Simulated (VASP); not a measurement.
The system is RbTl3.

```
Rb Tl
1.0
     0.00000    4.11800    4.11800
     4.11800    0.00000    4.11800
     4.11800    4.11800    0.00000
Rb Tl
1 3
Direct
  0.00000 0.00000 0.00000
  0.25000 0.25000 0.25000
  0.75000 0.75000 0.75000
  0.50000 0.50000 0.50000
```

| Item | Value |
| --- | --- |
| Program | VASP 6.6.1 |
| Task | relaxation of cell and atoms |
| Functional | LDA |
| Potentials or basis | VASP PAW LDA potentials, release 64 (Rb_sv, Tl_d) |
| Cutoff | 500 eV |
| k mesh | 5 × 5 × 5 |
| Occupations | gaussian, width 0.05 eV |
| Spin | no spin polarisation |

At the start: pressure -3.4 GPa; volume 34.92 Å³/atom.

Q: How do energy, volume and symmetry change on relaxing?

A: Over 4 steps the energy falls by 69.9 meV/atom and the volume is 29.39 Å³/atom (-15.8 %); space group Fm-3m (No. 225, to 0.1 Å) before and after.

Step by step:
```tsv
step	energy change (eV)	largest force (eV/Å)	pressure (GPa)	volume (Å³)
1	0.0000	0.0000	-3.37	139.67
2	-0.2368	0.0000	-1.68	125.33
3	-0.2793	0.0000	-0.17	118.30
4	-0.2796	0.0000	0.02	117.57
```

Final structure:
```
Rb Tl
1.0
     0.00000    3.88824    3.88824
     3.88824    0.00000    3.88824
     3.88824    3.88824    0.00000
Rb Tl
1 3
Cartesian
  3.8882 7.7765 3.8882
  1.9441 1.9441 1.9441
  5.8324 5.8324 5.8324
  3.8882 3.8882 3.8882
```

Caveat: the volume moved by over 15 % at a fixed basis, so the end points are rough.

The LDA cell relaxation behind this (4 atoms in its input) took 3.4 min on one MPI rank of Intel Xeon (Emerald Rapids). Command: `mpirun -np 1 vasp_std > vasp.out`. The host was shared with other jobs.
